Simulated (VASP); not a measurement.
# Ge (Fd-3m) in VASP: single point with PBE

Aim: the single point of Ge with PBE.

All numbers are computed with VASP 6.6.1; they aren't measurements. Logs are shortened: lines on timing, memory, paths and dates and some standing lists are left out, and cuts for length are marked.

### Step 1. The cell of the first run

Symmetry: Fd-3m, No. 227, cubic system. The conventional cell has a = 5.762 Å, b = 5.762 Å, c = 5.762 Å, α = 90.00°, β = 90.00°, γ = 90.00°. Ge (site symmetry -43m) has 4 Ge at 2.50 Å within 3.3 Å.

### Step 2. Single point, PBE

Input file INCAR:

```
PREC = Accurate
ENCUT = 500
EDIFF = 1E-6
ISMEAR = -1
SIGMA = 0.05
LREAL = F
LASPH = T
NELM = 120
ALGO = Normal
ISIF = 2
LWAVE = F
LCHARG = F
GGA = PE
NBANDS = 21
GGA_COMPAT = F
```

Input file KPOINTS:

```
regular mesh
0
Gamma
  11 11 11
```

Input file POSCAR:

```
Ge
1.0
    0.0000000000      2.8809982239      2.8809982239
    2.8809982239      0.0000000000      2.8809982239
    2.8809982239      2.8809982239      0.0000000000
Ge
2
Direct
    0.0000000000      0.0000000000      0.0000000000
    0.2500000000      0.2500000000      0.2500000000
```

Potentials or basis: VASP PAW PBE potentials, release 64 (Ge_d).

Launch:

```sh
$ cat potpaw_PBE.64/Ge_d/POTCAR > POTCAR
$ mpirun -np 1 vasp_std > vasp.out
```

OUTCAR:

```text
PREC = Accurate
   ENCUT = 500
   EDIFF = 1E-6
   ISMEAR = -1
   LREAL = F
   LASPH = T
   NELM = 120
   ISIF = 2
   GGA = PE

 ion  position               nearest neighbor table
   1  0.000  0.000  0.000-   2 2.50   2 2.50   2 2.50   2 2.50
   2  0.250  0.250  0.250-   1 2.50   1 2.50   1 2.50   1 2.50

  LATTYP: Found a face centered cubic cell.
 ALAT       =     5.7619964478

  Lattice vectors:

 A1 = (   0.0000000000,   2.8809982239,   2.8809982239)
 A2 = (   2.8809982239,   0.0000000000,   2.8809982239)
 A3 = (   2.8809982239,   2.8809982239,   0.0000000000)

Analysis of symmetry for initial positions (statically):
=====================================================================
 Subroutine PRICEL returns:
 Original cell was already a primitive cell.

 Routine SETGRP: Setting up the symmetry group for a
 face centered cubic supercell.

 Subroutine GETGRP returns: Found 48 space group operations
 (whereof 24 operations were pure point group operations)
 out of a pool of 48 trial point group operations.

The static configuration has the point symmetry T_d .
 The point group associated with its full space group is O_h .

Analysis of symmetry for dynamics (positions and initial velocities):
=====================================================================
 Subroutine PRICEL returns:
 Original cell was already a primitive cell.

 Routine SETGRP: Setting up the symmetry group for a
 face centered cubic supercell.

 Subroutine GETGRP returns: Found 48 space group operations
 (whereof 24 operations were pure point group operations)
 out of a pool of 48 trial point group operations.

The dynamic configuration has the point symmetry T_d .
 The point group associated with its full space group is O_h .

 Subroutine INISYM returns: Found 48 space group operations
 (whereof 24 operations are pure point group operations),
 and found     1 'primitive' translations

----------------------------------------------------------------------------------------

                                     Primitive cell

  volume of cell :      47.8254

  direct lattice vectors                    reciprocal lattice vectors
     0.000000000  2.880998224  2.880998224    -0.173550957  0.173550957  0.173550957
     2.880998224  0.000000000  2.880998224     0.173550957 -0.173550957  0.173550957
     2.880998224  2.880998224  0.000000000     0.173550957  0.173550957 -0.173550957

  length of vectors
     4.074346761  4.074346761  4.074346761     0.300599076  0.300599076  0.300599076

  position of ions in fractional coordinates (direct lattice)
     0.000000000  0.000000000  0.000000000
     0.250000000  0.250000000  0.250000000

  ion indices of the primitive-cell ions
   primitive index   ion index
                 1           1
                 2           2

----------------------------------------------------------------------------------------

 KPOINTS: regular mesh

Automatic generation of k-mesh.
 Grid dimensions read from file:
 generate k-points for:   11   11   11

 Generating k-lattice:

  Cartesian coordinates                     Fractional coordinates (reciprocal lattice)
    -0.015777360  0.015777360  0.015777360     0.090909091  0.000000000  0.000000000
     0.015777360 -0.015777360  0.015777360     0.000000000  0.090909091  0.000000000
     0.015777360  0.015777360 -0.015777360     0.000000000  0.000000000  0.090909091

  Length of vectors
     0.027327189  0.027327189  0.027327189

  Shift w.r.t. Gamma in fractional coordinates (k-lattice)
     0.000000000  0.000000000  0.000000000

 Subroutine IBZKPT returns following result:
 ===========================================

 Found     56 irreducible k-points:

 Following reciprocal coordinates:
            Coordinates               Weight
  0.000000  0.000000  0.000000      1.000000
  0.090909  0.000000  0.000000      8.000000
  0.181818  0.000000  0.000000      8.000000
  0.272727  0.000000  0.000000      8.000000
  0.363636  0.000000  0.000000      8.000000
  0.454545  0.000000  0.000000      8.000000
[... 16 lines left out ...]
 -0.272727  0.181818  0.000000     24.000000
 -0.181818  0.181818  0.000000     12.000000
 [... further k-points ...]
   k-points           NKPTS =     56   k-points in BZ     NKDIM =     56   number of bands    NBANDS=     21
   number of dos      NEDOS =    301   number of ions     NIONS =      2
   total plane-waves  NPLWV =  27000
   dimension x,y,z NGX =    30 NGY =   30 NGZ =   30
   dimension x,y,z NGXF=    60 NGYF=   60 NGZF=   60
   ions per type =               2
   NGX,Y,Z   is equivalent  to a cutoff of  12.24, 12.24, 12.24 a.u.
   NGXF,Y,Z  is equivalent  to a cutoff of  24.48, 24.48, 24.48 a.u.
 SYSTEM =  unknown system
   PREC   = accura    normal or accurate (medium, high low for compatibility)
   ISTART =      0    job   : 0-new  1-cont  2-samecut
   ICHARG =      2    charge: 1-file 2-atom 10-const
   ISPIN  =      1    spin polarized calculation?
   LNONCOLLINEAR =      F non collinear calculations
   LSORBIT =      F    spin-orbit coupling
   LASPH  =      T    aspherical Exc in radial PAW
   ENCUT  =  500.0 eV  36.75 Ry    6.06 a.u.   7.43  7.43  7.43*2*pi/ulx,y,z
   NELM   =    120;   NELMIN=  2; NELMDL= -5     # of ELM steps
   EDIFF  = 0.1E-05   stopping-criterion for ELM
   LREAL  =      F    real-space projection
   EDIFFG = 0.1E-04   stopping-criterion for IOM
   NSW    =      0    number of steps for IOM
   IBRION =     -1    ionic relax: 0-MD 1-quasi-New 2-CG
   NFREE  =      0    steps in history (QN), initial steepest desc. (CG)
   ISIF   =      2    stress and relaxation
   ISYM   =      2    0-nonsym 1-usesym 2-fastsym
   POTIM  = 0.5000    time-step for ionic-motion
   TEBEG  =    0.0;   TEEND  =   0.0 temperature during run
   PSTRESS=    0.0 pullay stress
   NELECT =      28.0000    total number of electrons
   NUPDOWN=      -1.0000    fix difference up-down
   EMIN   =  10.00;   EMAX   =-10.00  energy-range for DOS
   EFERMI =   0.00;   METHOD = LEGACY
   ISMEAR =    -1;   SIGMA  =   0.05  broadening in eV -4-tet -1-fermi 0-gaus
   EFERMI_NEDOS =   21; number of points for ismear=-14 and -15
   IALGO  =     38    algorithm
   IMIX   =      4    mixing-type and parameters
     AMIX     =   0.40;   BMIX     =  1.00
     AMIX_MAG =   1.60;   BMIX_MAG =  1.00
  volume/ion in A,a.u.               =      23.91       161.37
  Fermi-wavevector in a.u.,A,eV,Ry     =   1.369539  2.588054 25.519605  1.875638
  Thomas-Fermi vector in A             =   2.495406
   LORBIT       =      0    0 simple, 1 ext, 2 COOP (PROOUT), +10 PAW based schemes
   GGA     = PE    functional components
   LHFCALC =     F    Hartree Fock is set to
   AEXX    =    0.0000 exact exchange contribution
   IVDW    =     0    specifies the selected vdW correction
   LEPSILON=     F    determine dielectric tensor
   LRPA    =     F    only Hartree local field effects (RPA)
 non-spin polarized calculation
  energy-cutoff  :      500.00
  volume of cell :       47.83
 maximum number of plane-waves:      1243
 NGX is ok and might be reduce to    30
   NGX = 15   NGY = 15   NGZ = 15

 number of electron      27.9999979 magnetization

 Free energy of the ion-electron system (eV)
  ---------------------------------------------------
  ext. energy  EPLUGINS =         0.00000000
  ---------------------------------------------------
  free energy    TOTEN  =        -9.03514523 eV

  energy without entropy =       -9.03426897  energy(sigma->0) =       -9.03470710

 E-fermi :   4.4506     XC(G=0):  -9.6679

 val. band max:        4.2929138641   @ k =   0.0909   0.0000   0.0000
 cond. band min:       4.4732214789   @ k =   0.0000   0.0000   0.0000
 fundamental gap:      0.1803076148
 Fermi energy:         4.4505674482

 k-point     1 :       0.0000    0.0000    0.0000
  band No.  band energies     occupation
      1     -20.2726      2.00000
      2     -20.2726      2.00000
      3     -20.2726      2.00000
      4     -20.2405      2.00000
      5     -20.2405      2.00000
      6     -20.0577      2.00000
[... 13 lines left out ...]
     20      13.8109      0.00000
     21      13.8109      0.00000

 k-point     2 :       0.0909    0.0000    0.0000
  band No.  band energies     occupation
      1     -20.2768      2.00000
      2     -20.2768      2.00000
      3     -20.2714      2.00000
      4     -20.2348      2.00000
      5     -20.2348      2.00000
      6     -20.0652      2.00000
[... 13 lines left out ...]
     20      13.2214      0.00000
     21      13.2214      0.00000

 k-point     3 :       0.1818    0.0000    0.0000
  band No.  band energies     occupation
      1     -20.2839      2.00000
      2     -20.2839      2.00000
      3     -20.2682      2.00000
      4     -20.2238      2.00000
      5     -20.2238      2.00000
      6     -20.0752      2.00000
[... 13 lines left out ...]
     20      12.7012      0.00000
     21      12.7012      0.00000

 k-point     4 :       0.2727    0.0000    0.0000
  band No.  band energies     occupation
      1     -20.2894      2.00000
      2     -20.2894      2.00000
      3     -20.2638      2.00000
      4     -20.2138      2.00000
      5     -20.2138      2.00000
      6     -20.0830      2.00000
[... 13 lines left out ...]
     20      12.8214      0.00000
     21      12.8214      0.00000

 k-point     5 :       0.3636    0.0000    0.0000
  band No.  band energies     occupation
      1     -20.2926      2.00000
      2     -20.2926      2.00000
      3     -20.2597      2.00000
      4     -20.2073      2.00000
      5     -20.2073      2.00000
      6     -20.0877      2.00000
[... 13 lines left out ...]
     20      13.6652      0.00000
     21      13.6652      0.00000
[... 382 lines left out ...]
     20      14.6432      0.00000
     21      14.8580      0.00000

 k-point    22 :      -0.3636    0.1818    0.0000
  band No.  band energies     occupation
      1     -20.3085      2.00000
      2     -20.3002      2.00000
      3     -20.2353      2.00000
      4     -20.1972      2.00000
      5     -20.1835      2.00000
      6     -20.1109      2.00000
[... 13 lines left out ...]
     20      13.1137      0.00000
     21      14.9669      0.00000

 k-point    23 :      -0.2727    0.1818    0.0000
  band No.  band energies     occupation
      1     -20.3028      2.00000
      2     -20.2996      2.00000
      3     -20.2419      2.00000
      4     -20.2076      2.00000
      5     -20.1872      2.00000
      6     -20.1099      2.00000
[... 13 lines left out ...]
     20      13.8223      0.00000
     21      15.4881      0.00000

 k-point    24 :      -0.1818    0.1818    0.0000
  band No.  band energies     occupation
      1     -20.2963      2.00000
      2     -20.2942      2.00000
      3     -20.2542      2.00000
      4     -20.2153      2.00000
      5     -20.1981      2.00000
      6     -20.1013      2.00000
[... 13 lines left out ...]
     20      13.8537      0.00000
     21      14.0067      0.00000

 [... further k-points ...]

------------------------ aborting loop because EDIFF is reached ----------------------------------------

  FORCE on cell =-STRESS in cart. coord.  units (eV):
  Direction    XX          YY          ZZ          XY          YZ          ZX
  --------------------------------------------------------------------------------------
  -------------------------------------------------------------------------------------
  Total       -0.0342311     -0.0342311     -0.0342311      0.0000000      0.0000000     -0.0000000
  in kB       -1.1467586     -1.1467586     -1.1467586      0.0000000      0.0000000     -0.0000000
  external PRESSURE =      -1.1467586 kB  Pullay stress =       0.0000000 kB

 VOLUME and BASIS-vectors are now :
 -----------------------------------------------------------------------------
  energy-cutoff  :      500.00
  volume of cell :       47.83
      direct lattice vectors                 reciprocal lattice vectors
     0.000000000  2.880998224  2.880998224    -0.173550957  0.173550957  0.173550957
     2.880998224  0.000000000  2.880998224     0.173550957 -0.173550957  0.173550957
     2.880998224  2.880998224  0.000000000     0.173550957  0.173550957 -0.173550957

 POSITION                                       TOTAL-FORCE (eV/Angst)
 -----------------------------------------------------------------------------------
      0.00000      0.00000      0.00000        -0.000000      0.000000      0.000000
      1.44050      1.44050      1.44050         0.000000     -0.000000     -0.000000
 -----------------------------------------------------------------------------------
    total drift:                                0.000000      0.000000      0.000000

  FREE ENERGIE OF THE ION-ELECTRON SYSTEM (eV)
  ---------------------------------------------------
  free  energy   TOTEN  =        -9.0351452291 eV

  energy  without entropy=       -9.0342689660  energy(sigma->0) =       -9.03470710
```

Run time: 33 s. Hardware: 1 thread of Intel Xeon 8481C, shared host; peak memory 0.19 GiB.

Results:

* Free energy: -9.0351 eV
* Pressure: -0.1 GPa
* Band gap on the k mesh: zero (filled and empty bands touch)

Caveat: semilocal functionals underestimate gaps, and a narrow one can read as zero.

The gap in the log of VASP goes by the Fermi energy; the results here count the filled bands.